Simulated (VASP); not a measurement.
# HfZr2Se4 (R-3m) in VASP: single point with PBE

Aim: the single point of HfZr2Se4 with PBE.

Everything below comes from runs of VASP 6.6.1. Logs are shortened: lines on timing, memory, paths and dates and some standing lists are left out, and cuts for length are marked.

## (1) The cell of the first run

The structure is trigonal, space group R-3m (No. 166). The conventional cell has a = 4.164 Å, b = 4.164 Å, c = 37.054 Å, α = 90.00°, β = 90.00°, γ = 120.00°. Zr (site symmetry 3m) has 4 Se at 2.59 to 2.86 Å and 3 Zr at 3.06 Å within 3.4 Å. Hf (site symmetry -3m) has 6 Se at 2.77 Å within 3.7 Å. Se (site symmetry 3m) has 3 Hf at 2.77 Å and 6 Se at 3.66 to 3.76 Å and 1 Zr at 3.85 Å within 3.9 Å. Within 3.4 Å of Se (site symmetry 3m) lie 4 Zr at 2.59 to 2.86 Å.

The cell was generated, and may not be a known phase.

## (2) Single point, PBE

INCAR

```
SYSTEM = HfZr2Se4
PREC = Accurate
ENCUT = 500
EDIFF = 1E-6
ISMEAR = 0
SIGMA = 0.15
LREAL = .FALSE.
LASPH = .TRUE.
NELM = 120
ALGO = Normal
ISIF = 2
LWAVE = .FALSE.
LCHARG = .FALSE.
GGA = PE
NBANDS = 38
GGA_COMPAT = .FALSE.
```

KPOINTS

```
regular mesh
0
G
  3 3 3
  0 0 0
```

POSCAR

```
HfZr2Se4
1.0
    2.0820506972      1.2020725325     12.3514142808
   -2.0820506972      1.2020725325     12.3514142808
    0.0000000000     -2.4041450590     12.3514142813
Zr Hf Se
2 1 4
Direct
    0.1922817132      0.1922817132      0.1922817132
    0.8077182868      0.8077182868      0.8077182868
    0.0000000000      0.0000000000      0.0000000000
    0.2960601058      0.2960601058      0.2960601058
    0.7039398942      0.7039398942      0.7039398942
    0.1152166825      0.1152166825      0.1152166825
    0.8847833175      0.8847833175      0.8847833175
```

Potentials or basis: VASP PAW PBE potentials, release 64 (Zr_sv, Hf_pv, Se).

Command:

```
> cat potpaw_PBE.64/Zr_sv/POTCAR potpaw_PBE.64/Hf_pv/POTCAR potpaw_PBE.64/Se/POTCAR > POTCAR
> mpirun -np 1 vasp_std > vasp.out
```

OUTCAR:

```text
SYSTEM = HfZr2Se4
   PREC = Accurate
   ENCUT = 500
   EDIFF = 1E-6
   ISMEAR = 0
   LREAL = .FALSE.
   LASPH = .TRUE.
   NELM = 120
   ISIF = 2
   GGA = PE

 ion  position               nearest neighbor table
   1  0.192  0.192  0.192-   7 2.59   7 2.59   7 2.59   6 2.86   2 3.06   2 3.06   2 3.06
   2  0.808  0.808  0.808-   6 2.59   6 2.59   6 2.59   7 2.86   1 3.06   1 3.06   1 3.06
   3  0.000  0.000  0.000-   5 2.77   4 2.77   5 2.77   5 2.77   4 2.77   4 2.77
   4  0.296  0.296  0.296-   3 2.77   3 2.77   3 2.77
   5  0.704  0.704  0.704-   3 2.77   3 2.77   3 2.77
   6  0.115  0.115  0.115-   2 2.59   2 2.59   2 2.59   1 2.86
   7  0.885  0.885  0.885-   1 2.59   1 2.59   1 2.59   2 2.86

  LATTYP: Found a trigonal (rhomboedric) cell.
 ALAT       =    12.5832169263
 COS(alpha) =     0.9452443134

  Lattice vectors:

 A1 = (   2.0820506972,   1.2020725325,  12.3514142808)
 A2 = (  -2.0820506972,   1.2020725325,  12.3514142808)
 A3 = (   0.0000000000,  -2.4041450590,  12.3514142813)

Analysis of symmetry for initial positions (statically):
=====================================================================
 Subroutine PRICEL returns:
 Original cell was already a primitive cell.

 Routine SETGRP: Setting up the symmetry group for a
 trigonal (rhombohedral) supercell.

 Subroutine GETGRP returns: Found 12 space group operations
 (whereof 12 operations were pure point group operations)
 out of a pool of 12 trial point group operations.

The static configuration has the point symmetry D_3d.

Analysis of symmetry for dynamics (positions and initial velocities):
=====================================================================
 Subroutine PRICEL returns:
 Original cell was already a primitive cell.

 Routine SETGRP: Setting up the symmetry group for a
 trigonal (rhombohedral) supercell.

 Subroutine GETGRP returns: Found 12 space group operations
 (whereof 12 operations were pure point group operations)
 out of a pool of 12 trial point group operations.

The dynamic configuration has the point symmetry D_3d.

 Subroutine INISYM returns: Found 12 space group operations
 (whereof 12 operations are pure point group operations),
 and found     1 'primitive' translations

----------------------------------------------------------------------------------------

                                     Primitive cell

  volume of cell :     185.4769

  direct lattice vectors                    reciprocal lattice vectors
     2.082050697  1.202072532 12.351414281     0.240147851  0.138649426  0.026987463
    -2.082050697  1.202072532 12.351414281    -0.240147851  0.138649426  0.026987463
     0.000000000 -2.404145059 12.351414281     0.000000000 -0.277298852  0.026987463

  length of vectors
    12.583216926 12.583216926 12.583216926     0.278609003  0.278609003  0.278609003

  position of ions in fractional coordinates (direct lattice)
     0.192281713  0.192281713  0.192281713
     0.807718287  0.807718287  0.807718287
     0.000000000  0.000000000  0.000000000
     0.296060106  0.296060106  0.296060106
     0.703939894  0.703939894  0.703939894
     0.115216682  0.115216682  0.115216682
     0.884783318  0.884783318  0.884783318

  ion indices of the primitive-cell ions
   primitive index   ion index
                 1           1
                 2           2
                 3           3
                 4           4
                 5           5
                 6           6
                 7           7

----------------------------------------------------------------------------------------

 KPOINTS: regular mesh

Automatic generation of k-mesh.
 Grid dimensions read from file:
 generate k-points for:    3    3    3

 Generating k-lattice:

  Cartesian coordinates                     Fractional coordinates (reciprocal lattice)
     0.080049284  0.046216475  0.008995821     0.333333333  0.000000000  0.000000000
    -0.080049284  0.046216475  0.008995821     0.000000000  0.333333333  0.000000000
     0.000000000 -0.092432951  0.008995821     0.000000000  0.000000000  0.333333333

  Length of vectors
     0.092869668  0.092869668  0.092869668

  Shift w.r.t. Gamma in fractional coordinates (k-lattice)
     0.000000000  0.000000000  0.000000000

 Subroutine IBZKPT returns following result:
 ===========================================

 Found      6 irreducible k-points:

 Following reciprocal coordinates:
            Coordinates               Weight
  0.000000  0.000000  0.000000      1.000000
  0.333333  0.000000  0.000000      6.000000
  0.333333  0.333333  0.000000      6.000000
 -0.333333  0.333333  0.000000      6.000000
  0.333333  0.333333  0.333333      2.000000
 -0.333333  0.333333  0.333333      6.000000
   k-points           NKPTS =      6   k-points in BZ     NKDIM =      6   number of bands    NBANDS=     38
   number of dos      NEDOS =    301   number of ions     NIONS =      7
   total plane-waves  NPLWV = 884736
   dimension x,y,z NGX =    96 NGY =   96 NGZ =   96
   dimension x,y,z NGXF=   192 NGYF=  192 NGZF=  192
   ions per type =               2   1   4
   NGX,Y,Z   is equivalent  to a cutoff of  12.68, 12.68, 12.68 a.u.
   NGXF,Y,Z  is equivalent  to a cutoff of  25.37, 25.37, 25.37 a.u.
 SYSTEM =  HfZr2Se4
   PREC   = accura    normal or accurate (medium, high low for compatibility)
   ISTART =      0    job   : 0-new  1-cont  2-samecut
   ICHARG =      2    charge: 1-file 2-atom 10-const
   ISPIN  =      1    spin polarized calculation?
   LNONCOLLINEAR =      F non collinear calculations
   LSORBIT =      F    spin-orbit coupling
   LASPH  =      T    aspherical Exc in radial PAW
   ENCUT  =  500.0 eV  36.75 Ry    6.06 a.u.  22.94 22.94 22.94*2*pi/ulx,y,z
   NELM   =    120;   NELMIN=  2; NELMDL= -5     # of ELM steps
   EDIFF  = 0.1E-05   stopping-criterion for ELM
   LREAL  =      F    real-space projection
   EDIFFG = 0.1E-04   stopping-criterion for IOM
   NSW    =      0    number of steps for IOM
   IBRION =     -1    ionic relax: 0-MD 1-quasi-New 2-CG
   NFREE  =      0    steps in history (QN), initial steepest desc. (CG)
   ISIF   =      2    stress and relaxation
   ISYM   =      2    0-nonsym 1-usesym 2-fastsym
   POTIM  = 0.5000    time-step for ionic-motion
   TEBEG  =    0.0;   TEEND  =   0.0 temperature during run
   PSTRESS=    0.0 pullay stress
   NELECT =      58.0000    total number of electrons
   NUPDOWN=      -1.0000    fix difference up-down
   EMIN   =  10.00;   EMAX   =-10.00  energy-range for DOS
   EFERMI =   0.00;   METHOD = LEGACY
   ISMEAR =     0;   SIGMA  =   0.15  broadening in eV -4-tet -1-fermi 0-gaus
   EFERMI_NEDOS =   21; number of points for ismear=-14 and -15
   IALGO  =     38    algorithm
   IMIX   =      4    mixing-type and parameters
     AMIX     =   0.40;   BMIX     =  1.00
     AMIX_MAG =   1.60;   BMIX_MAG =  1.00
  volume/ion in A,a.u.               =      26.50       178.81
  Fermi-wavevector in a.u.,A,eV,Ry     =   1.111188  2.099841 16.799639  1.234739
  Thomas-Fermi vector in A             =   2.247748
   LORBIT       =      0    0 simple, 1 ext, 2 COOP (PROOUT), +10 PAW based schemes
   GGA     = PE    functional components
   LHFCALC =     F    Hartree Fock is set to
   AEXX    =    0.0000 exact exchange contribution
   IVDW    =     0    specifies the selected vdW correction
   LEPSILON=     F    determine dielectric tensor
   LRPA    =     F    only Hartree local field effects (RPA)
 non-spin polarized calculation
 Gauss-broadening in eV      SIGMA  =   0.15
  energy-cutoff  :      500.00
  volume of cell :      185.48
 maximum number of plane-waves:      4755
 NGX is ok and might be reduce to    96

 number of electron      57.9999999 magnetization

 Free energy of the ion-electron system (eV)
  ---------------------------------------------------
  ext. energy  EPLUGINS =         0.00000000
  ---------------------------------------------------
  free energy    TOTEN  =       -48.05469412 eV

  energy without entropy =      -47.99861145  energy(sigma->0) =      -48.02665279

 E-fermi :   4.8350     XC(G=0):  -9.4084

 val. band max:        4.4035232906   @ k =   0.3333   0.3333   0.3333
 cond. band min:       4.8736828198   @ k =  -0.3333   0.3333   0.0000
 fundamental gap:      0.4701595292
 Fermi energy:         4.8349877453

 k-point     1 :       0.0000    0.0000    0.0000
  band No.  band energies     occupation
      1     -44.1866      2.00000
      2     -44.0647      2.00000
      3     -27.7816      2.00000
      4     -27.6774      2.00000
      5     -27.6774      2.00000
      6     -22.3921      2.00000
[... 30 lines left out ...]
     37       7.6743      0.00000
     38       8.0362      0.00000

 k-point     2 :       0.3333    0.0000    0.0000
  band No.  band energies     occupation
      1     -44.1577      2.00000
      2     -44.0873      2.00000
      3     -27.7761      2.00000
      4     -27.7083      2.00000
      5     -27.6844      2.00000
      6     -22.5318      2.00000
[... 30 lines left out ...]
     37       7.3015      0.00000
     38       7.9624      0.00000

 k-point     3 :       0.3333    0.3333    0.0000
  band No.  band energies     occupation
      1     -44.1577      2.00000
      2     -44.0873      2.00000
      3     -27.7761      2.00000
      4     -27.7083      2.00000
      5     -27.6844      2.00000
      6     -22.5318      2.00000
[... 30 lines left out ...]
     37       7.2998      0.00000
     38       7.9421      0.00000

 k-point     4 :      -0.3333    0.3333    0.0000
  band No.  band energies     occupation
      1     -44.1210      2.00000
      2     -44.1210      2.00000
      3     -27.7733      2.00000
      4     -27.7058      2.00000
      5     -27.7058      2.00000
      6     -22.5187      2.00000
[... 30 lines left out ...]
     37       6.9549      0.00000
     38       7.9252      0.00000

 k-point     5 :       0.3333    0.3333    0.3333
  band No.  band energies     occupation
      1     -44.1866      2.00000
      2     -44.0647      2.00000
      3     -27.7816      2.00000
      4     -27.6774      2.00000
      5     -27.6774      2.00000
      6     -22.3921      2.00000
[... 30 lines left out ...]
     37       8.0022      0.00000
     38       8.0477      0.00000

 k-point     6 :      -0.3333    0.3333    0.3333
  band No.  band energies     occupation
      1     -44.1577      2.00000
      2     -44.0873      2.00000
      3     -27.7761      2.00000
      4     -27.7083      2.00000
      5     -27.6844      2.00000
      6     -22.5318      2.00000
[... 30 lines left out ...]
     37       7.3924      0.00000
     38       7.9016      0.00000

------------------------ aborting loop because EDIFF is reached ----------------------------------------

  FORCE on cell =-STRESS in cart. coord.  units (eV):
  Direction    XX          YY          ZZ          XY          YZ          ZX
  --------------------------------------------------------------------------------------
  -------------------------------------------------------------------------------------
  Total        0.0497018      0.0497018      0.8408634     -0.0000000      0.0000000      0.0000000
  in kB        0.4293312      0.4293312      7.2635031     -0.0000000      0.0000000      0.0000000
  external PRESSURE =       2.7073885 kB  Pullay stress =       0.0000000 kB

 VOLUME and BASIS-vectors are now :
 -----------------------------------------------------------------------------
  energy-cutoff  :      500.00
  volume of cell :      185.48
      direct lattice vectors                 reciprocal lattice vectors
     2.082050697  1.202072532 12.351414281     0.240147851  0.138649426  0.026987463
    -2.082050697  1.202072532 12.351414281    -0.240147851  0.138649426  0.026987463
     0.000000000 -2.404145059 12.351414281     0.000000000 -0.277298852  0.026987463

 POSITION                                       TOTAL-FORCE (eV/Angst)
 -----------------------------------------------------------------------------------
      0.00000      0.00000      7.12485         0.000000     -0.000000     -0.011110
      0.00000      0.00000     29.92939         0.000000      0.000000      0.011110
      0.00000      0.00000      0.00000         0.000000     -0.000000      0.000000
      0.00000      0.00000     10.97028         0.000000      0.000000      0.015170
      0.00000      0.00000     26.08396         0.000000     -0.000000     -0.015170
      0.00000      0.00000      4.26927         0.000000     -0.000000     -0.008722
      0.00000      0.00000     32.78498         0.000000      0.000000      0.008722
 -----------------------------------------------------------------------------------
    total drift:                               -0.000000      0.000000     -0.000000

  FREE ENERGIE OF THE ION-ELECTRON SYSTEM (eV)
  ---------------------------------------------------
  free  energy   TOTEN  =       -48.0546941240 eV

  energy  without entropy=      -47.9986114477  energy(sigma->0) =      -48.02665279
```

Wall time 12 min (1 thread of Intel Xeon (Emerald Rapids), shared host); peak memory 1.5 GiB.

What came out:

```yaml
Free_energy: -48.0547 eV
Pressure: 0.3 GPa
Largest_force: 0.015 eV/Å
Band_gap_on_the_k_mesh: 0.01 eV (least direct gap 0.49 eV)
```

Forces in eV/Å, atoms in the order of the input:
```
Zr   0.000  0.000 -0.011
Zr   0.000  0.000  0.011
Hf   0.000  0.000  0.000
Se   0.000  0.000  0.015
Se   0.000  0.000 -0.015
Se   0.000  0.000 -0.009
Se   0.000  0.000  0.009
```

Stress tensor (GPa, compression positive):
```
0.04 0.00 0.00
0.00 0.04 0.00
0.00 0.00 0.73
```

Levels at points of the mesh, in eV from the valence-band top:
```
           k point  band 25  band 26  band 27  band 28  band 29  band 30  band 31  band 32  band 33  band 34
(0.00, 0.00, 0.00)    -1.53    -1.53    -1.38    -0.49    -0.49     0.31     0.31     0.65     1.12     2.23
```

Caveat: the k points lie up to 0.58 Å⁻¹ apart; the smearing spreads over this small gap; spin-orbit coupling is left out, which moves the levels of the heavy elements.

The gap in the log of VASP goes by the Fermi energy; the results here count the filled bands.